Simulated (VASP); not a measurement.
# Pd (P6_3/mmc) in VASP: notebook

Pd is run at these levels: LDA; tasks: single point.

Program: VASP 6.6.1. These are calculated values, not measurements. Logs are shortened: lines on timing, memory, paths and dates and some standing lists are left out, and cuts for length are marked.

### Step 1. The cell of the first run

The structure is hexagonal, space group P6_3/mmc (No. 194). The conventional cell has a = 2.690 Å, b = 2.690 Å, c = 4.534 Å, α = 90.00°, β = 90.00°, γ = 120.00°. Within 3.5 Å of Pd (site symmetry -6m2) lie 12 Pd at 2.69 to 2.75 Å.

This isn't the form of Pd at room conditions, which is fcc.

### Step 2. Single point, LDA, collinear spin (14.21 Å³/atom)

Contents of INCAR:

```
SYSTEM = Pd
ALGO     = Normal         ! electronic algorithm
EDIFF    = 1E-6           ! SCF threshold, eV
ENCUT    = 520            ! plane-wave cutoff, eV
GGA      = CA             ! functional
ISIF     = 2              ! what is computed and relaxed
ISMEAR   = -1             ! smearing method
ISPIN    = 2              ! spin polarisation
LASPH    = .True.         ! aspherical terms in the spheres
LCHARG   = .False.        ! write CHGCAR
LMAXMIX  = 4              ! l up to which the mixer works
LORBIT   = 11             ! projections on sites
LREAL    = .False.        ! projectors in reciprocal space
LWAVE    = .False.        ! write WAVECAR
MAGMOM   = 0.5 -0.5       ! initial moments
NBANDS   = 21             ! bands
NELM     = 150            ! most SCF steps
PREC     = Accurate       ! precision mode
SIGMA    = 0.05           ! smearing width, eV
```

Contents of KPOINTS:

```
k-points
0
Gamma
  15 15 8
  0 0 0
```

Contents of POSCAR:

```
Pd
1.0
    2.6902722927      0.0000000000      0.0000000000
   -1.3451361463      2.3298441485      0.0000000000
    0.0000000000      0.0000000000      4.5343321852
Pd
2
Direct
    0.3333333333      0.6666666667      0.2500000000
    0.6666666667      0.3333333333      0.7500000000
```

Potentials or basis: VASP PAW LDA potentials, release 64 (Pd).

On the command line:

```bash
$ cat potpaw_LDA.64/Pd/POTCAR > POTCAR
$ mpirun -np 1 vasp_std > vasp.out
```

OUTCAR:

```text
SYSTEM = Pd
   EDIFF = 1E-6
   ENCUT = 520
   GGA = CA
   ISIF = 2
   ISMEAR = -1
   ISPIN = 2
   LASPH = .True.
   LORBIT = 11
   LREAL = .False.
   NELM = 150
   PREC = Accurate

 ion  position               nearest neighbor table
   1  0.333  0.667  0.250-   2 2.75   2 2.75   2 2.75   2 2.75   2 2.75   2 2.75
   2  0.667  0.333  0.750-   1 2.75   1 2.75   1 2.75   1 2.75   1 2.75   1 2.75

  LATTYP: Found a hexagonal cell.
 ALAT       =     2.6902722927
 C/A-ratio  =     1.6854547391

  Lattice vectors:

 A1 = (   2.6902722927,   0.0000000000,   0.0000000000)
 A2 = (  -1.3451361463,   2.3298441485,   0.0000000000)
 A3 = (   0.0000000000,   0.0000000000,   4.5343321852)

Analysis of symmetry for initial positions (statically):
=====================================================================
 Subroutine PRICEL returns:
 Original cell was already a primitive cell.

 Routine SETGRP: Setting up the symmetry group for a
 hexagonal supercell.

 Subroutine GETGRP returns: Found 24 space group operations
 (whereof 12 operations were pure point group operations)
 out of a pool of 24 trial point group operations.

The static configuration has the point symmetry D_3d.
 The point group associated with its full space group is D_6h.

Analysis of symmetry for dynamics (positions and initial velocities):
=====================================================================
 Subroutine PRICEL returns:
 Original cell was already a primitive cell.

 Routine SETGRP: Setting up the symmetry group for a
 hexagonal supercell.

 Subroutine GETGRP returns: Found 24 space group operations
 (whereof 12 operations were pure point group operations)
 out of a pool of 24 trial point group operations.

The dynamic configuration has the point symmetry D_3d.
 The point group associated with its full space group is D_6h.

Analysis of structural, dynamic, and magnetic symmetry:
=====================================================================
 Subroutine PRICEL returns:
 Original cell was already a primitive cell.

 Routine SETGRP: Setting up the symmetry group for a
 hexagonal supercell.

 Subroutine GETGRP returns: Found 24 space group operations
 (whereof 12 operations were pure point group operations)
 out of a pool of 24 trial point group operations.

The overall configuration has the point symmetry D_3d.
 The point group associated with its full space group is D_6h.

 Subroutine INISYM returns: Found 24 space group operations
[... 119 lines left out ...]
  Fermi-wavevector in a.u.,A,eV,Ry     =   1.456150  2.751724 28.849410  2.120372
  Thomas-Fermi vector in A             =   2.573101
   LORBIT       =     11    0 simple, 1 ext, 2 COOP (PROOUT), +10 PAW based schemes
   GGA     = CA    functional components
   LHFCALC =     F    Hartree Fock is set to
   AEXX    =    0.0000 exact exchange contribution
   IVDW    =     0    specifies the selected vdW correction
   LEPSILON=     F    determine dielectric tensor
   LRPA    =     F    only Hartree local field effects (RPA)
 spin polarized calculation
  energy-cutoff  :      520.00
  volume of cell :       28.42
 maximum number of plane-waves:       780
 NGX is ok and might be reduce to    20

 number of electron      19.9999992 magnetization       0.0000000

 number of electron      19.9999992 magnetization      -0.0000000

 Free energy of the ion-electron system (eV)
  ---------------------------------------------------
  ext. energy  EPLUGINS =         0.00000000
  ---------------------------------------------------
  free energy    TOTEN  =       -12.93425592 eV

  energy without entropy =      -12.89480250  energy(sigma->0) =      -12.91452921

 E-fermi :  10.2536     XC(G=0): -13.7437

 val. band max:       10.2534085228   @ k =   0.3333   0.0000   0.0000
 cond. band min:      10.2560034552   @ k =   0.3333   0.1333   0.5000
 fundamental gap:      0.0025949324
 Fermi energy:        10.2535634557

 spin component 1

 k-point     1 :       0.0000    0.0000    0.0000
  band No.  band energies     occupation
      1       2.7137      1.00000
      2       4.5645      1.00000
      3       7.0001      1.00000
      4       7.2955      1.00000
      5       7.2955      1.00000
      6       7.6604      1.00000
[... 565 lines left out ...]
     20      35.9046      0.00000
     21      36.2838      0.00000

 [... further k-points ...]

 spin component 2

 k-point     1 :       0.0000    0.0000    0.0000
  band No.  band energies     occupation
      1       2.7137      1.00000
      2       4.5645      1.00000
      3       7.0001      1.00000
      4       7.2955      1.00000
      5       7.2955      1.00000
      6       7.6604      1.00000
[... 565 lines left out ...]
     20      35.9589      0.00000
     21      35.9797      0.00000

 [... further k-points ...]

------------------------ aborting loop because EDIFF is reached ----------------------------------------

  FORCE on cell =-STRESS in cart. coord.  units (eV):
  Direction    XX          YY          ZZ          XY          YZ          ZX
  --------------------------------------------------------------------------------------
  -------------------------------------------------------------------------------------
  Total        0.1104480      0.1104480     -0.0491632      0.0000000      0.0000000      0.0000000
  in kB        6.2263305      6.2263305     -2.7714981      0.0000000      0.0000000      0.0000000
  external PRESSURE =       3.2270543 kB  Pullay stress =       0.0000000 kB

 VOLUME and BASIS-vectors are now :
 -----------------------------------------------------------------------------
  energy-cutoff  :      520.00
  volume of cell :       28.42
      direct lattice vectors                 reciprocal lattice vectors
     2.690272293  0.000000000  0.000000000     0.371709586  0.214606630  0.000000000
    -1.345136146  2.329844148  0.000000000     0.000000000  0.429213259  0.000000000
     0.000000000  0.000000000  4.534332185     0.000000000  0.000000000  0.220539643

 POSITION                                       TOTAL-FORCE (eV/Angst)
 -----------------------------------------------------------------------------------
     -0.00000      1.55323      1.13358        -0.000000     -0.000000      0.000000
      1.34514      0.77661      3.40075         0.000000      0.000000      0.000000
 -----------------------------------------------------------------------------------
    total drift:                               -0.000000      0.000000     -0.000000

  FREE ENERGIE OF THE ION-ELECTRON SYSTEM (eV)
  ---------------------------------------------------
  free  energy   TOTEN  =       -12.9342559171 eV

  energy  without entropy=      -12.8948025015  energy(sigma->0) =      -12.91452921

 total charge

# of ion       s       p       d       tot
------------------------------------------
    1        0.509   0.524   8.492   9.524
    2        0.509   0.524   8.492   9.524
--------------------------------------------------
tot          1.018   1.047  16.983  19.049

 magnetization (x)

# of ion       s       p       d       tot
------------------------------------------
    1        0.000   0.000   0.000   0.000
    2       -0.000  -0.000  -0.000  -0.000
--------------------------------------------------
tot          0.000   0.000   0.000   0.000
```

It took 65 s on 1 thread of Intel Xeon Platinum 8488C (Sapphire Rapids), shared host; peak memory 0.22 GiB.

Results:

| Item | Value |
| --- | --- |
| Free energy | -12.9343 eV |
| Pressure | 0.3 GPa |
| Band gap on the k mesh | zero (filled and empty bands overlap) |
| Net moment | 0.00 μB per cell |
| Valence electrons inside the program's atomic spheres | Pd 9.52 |

### Step 3. Single point, LDA, collinear spin (15.35 Å³/atom)

This run uses another cell than the first one, of 15.35 Å³/atom.

Contents of INCAR:

```
ALGO = Normal
EDIFF = 1E-6
ENCUT = 520
GGA = CA
ISIF = 2
ISMEAR = -1
ISPIN = 2
LASPH = T
LCHARG = T
LELF = T
LMAXMIX = 4
LORBIT = 11
LREAL = F
LVHAR = T
LWAVE = F
MAGMOM = 0.5 -0.5
NBANDS = 21
NELM = 150
PREC = Accurate
SIGMA = 0.05
```

Contents of KPOINTS:

```
k-points
0
Gamma
  15 15 8
```

Contents of POSCAR:

```
Pd
1.0
    2.7601805463      0.0000000000      0.0000000000
   -1.3800902731      2.3903864721      0.0000000000
    0.0000000000      0.0000000000      4.6521593826
Pd
2
Direct
    0.3333333333      0.6666666667      0.2500000000
    0.6666666667      0.3333333333      0.7500000000
```

Potentials or basis: VASP PAW LDA potentials, release 64 (Pd).

On the command line:

```bash
$ cat potpaw_LDA.64/Pd/POTCAR > POTCAR
$ mpirun -np 1 vasp_std > vasp.out
```

It took 66 s on 1 thread of Intel Xeon Platinum 8488C (Sapphire Rapids), shared host; peak memory 0.23 GiB.

It converged, with:

```
Free energy                                           : -12.8321 eV
Pressure                                              : -13.8 GPa
Band gap on the k mesh                                : zero (filled and empty bands overlap)
Net moment                                            : 0.00 μB per cell
Valence electrons inside the program's atomic spheres : Pd 9.36
```

Stress tensor (GPa, compression positive):
```
-13.67   0.00   0.00
  0.00 -13.67   0.00
  0.00   0.00 -13.92
```

Levels at points of the mesh, in eV from the Fermi level:
Spin up:
| k point | band 6 | band 7 | band 8 | band 9 | band 10 | band 11 | band 12 | band 13 | band 14 | band 15 |
| --- | --- | --- | --- | --- | --- | --- | --- | --- | --- | --- |
| (0.00, 0.00, 0.00) | -2.29 | -2.29 | -1.52 | -1.52 | -0.21 | -0.21 | 0.77 | 6.48 | 17.15 | 18.39 |
| (0.00, 0.00, 0.50) | -2.63 | -2.63 | -2.63 | -0.65 | -0.65 | -0.65 | -0.65 | 13.47 | 13.47 | 17.58 |
Spin down:
```
           k point  band 8  band 9  band 10  band 11  band 12  band 13
(0.00, 0.00, 0.00)   -1.52   -1.52    -0.21    -0.21     0.77     6.48
(0.00, 0.00, 0.50)   -2.63   -0.65    -0.65    -0.65    -0.65    13.47
```

Caveat: the cell stands under tension.
